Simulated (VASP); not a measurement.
Write the native input for VASP 6.6.1 that does the following.

```
Task                   : single point
Functional             : PBE
Potentials or basis    : VASP PAW PBE potentials, release 64 (Pt, S)
Cutoff                 : 500 eV
k mesh                 : 6 × 6 × 4
Occupations            : gaussian, width 0.01 eV
Spin                   : no spin polarisation
Dipole correction      : no
Further INCAR settings : ALGO = Normal; EDIFF = 1e-06; NBANDS = 18; ISYM = 0
```

The structure of PtS2 lies in POSCAR:

```
PtS2
1.0
    3.5526240960      0.0000000000      0.0000000000
   -1.7763120480      3.0766627172      0.0000000000
    0.0000000000      0.0000000000      5.1228306077
Pt S
1 2
Direct
    0.0000000000      0.0000000000      0.0000000000
    0.3333333333      0.6666666667      0.2392542177
    0.6666666667      0.3333333333      0.7607457823
```

One way to write it, as run:

INCAR

```
SYSTEM = PtS2
PREC = Accurate ; ENCUT = 500
EDIFF = 1E-6 ; ISMEAR = 0
SIGMA = 0.01 ; LREAL = .False.
LASPH = .True. ; NELM = 120
ALGO = Normal ; ISIF = 2
LWAVE = .False. ; LCHARG = .False.
GGA = PE ; NBANDS = 18
ISYM = 0 ; GGA_COMPAT = .False.
```

KPOINTS

```
Automatic mesh
0
Gamma
  6 6 4
  0 0 0
```

Potentials or basis: VASP PAW PBE potentials, release 64 (Pt, S).

The run is started by

```console
$ cat potpaw_PBE.64/Pt/POTCAR potpaw_PBE.64/S/POTCAR > POTCAR
$ mpirun -np 1 vasp_std > vasp.out
```

Results of the run:

| Property | Result |
| --- | --- |
| Pressure | 3.2 GPa |
| Largest force | 0.026 eV/Å |
| Band gap on the k mesh | 0.85 eV (least direct gap 1.42 eV) |

Caveat: the cell stands under pressure; spin-orbit coupling is left out, which moves the levels of the heavy elements.

Run time: 52 s on 1 thread of Intel(R) Xeon(R) Processor (Emerald Rapids), with other jobs on the host, peak memory 0.22 GiB.
